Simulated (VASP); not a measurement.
Wanted: the native input for a VASP 6.6.1 run.

```yaml
Task: relaxation of cell and atoms
Functional: PBEsol
Potentials_or_basis: VASP PAW PBE potentials, release 64 (K_sv, Br)
Cutoff: 600 eV
k_mesh: 6 × 6 × 6
Occupations: gaussian, width 0.01 eV
Spin: no spin polarisation
Target_pressure: 7 GPa
Dipole_correction: no
Further_INCAR_settings: ALGO = Normal; EDIFF = 1e-06; IBRION = 2; EDIFFG = -0.002; NSW = 100; ISIF = 3
```

The structure of KBr lies in POSCAR:

```
KBr
1.0
    0.0000000000      3.2745238013      3.2745238013
    3.2745238013      0.0000000000      3.2745238013
    3.2745238013      3.2745238013      0.0000000000
K Br
1 1
Direct
    0.0000000000      0.0000000000      0.0000000000
    0.5000000000      0.5000000000      0.5000000000
```

The input as run:

INCAR

```
SYSTEM = KBr
PREC = Accurate
ENCUT = 600
EDIFF = 1E-6
ISMEAR = 0
SIGMA = 0.01
LREAL = .FALSE.
LASPH = .TRUE.
NELM = 80
ALGO = Normal
ISIF = 3
LWAVE = .FALSE.
LCHARG = .FALSE.
GGA = PS
IBRION = 2
NSW = 100
EDIFFG = -0.002
PSTRESS = 70.0
```

KPOINTS

```
regular mesh
0
G
  6 6 6
  0 0 0
```

Potentials or basis: VASP PAW PBE potentials, release 64 (K_sv, Br).

Run with:

```sh
$ cat potpaw_PBE.64/K_sv/POTCAR potpaw_PBE.64/Br/POTCAR > POTCAR
$ mpirun -np 1 vasp_std > vasp.out
```

Results of the run:

| Quantity | Value |
| --- | --- |
| Relaxed volume | 27.57 Å³/atom |
| Relaxed cell | a = 4.272 Å, b = 4.272 Å, c = 4.272 Å, α = 60.00°, β = 60.00°, γ = 60.00° |
| Space group after relaxing (to 0.1 Å) | Fm-3m (No. 225) |
| Energy change on relaxing (the run minimises the enthalpy) | +131.6 meV/atom |
| Ionic steps | 6 |
| Pressure after relaxing | 7.0 GPa |
| Band gap on the k mesh | 5.06 eV |

Caveat: the cell is relaxed towards a set pressure, so the run minimises the enthalpy, not the energy; the volume moved by over 15 % at a fixed basis, so the end points are rough; the PAW data sets were made with another functional, which shifts forces and pressure a little.

Wall time 92 s on 1 thread of Intel(R) Xeon(R) Platinum 8488C (Sapphire Rapids) (shared host), peak memory 0.24 GiB.
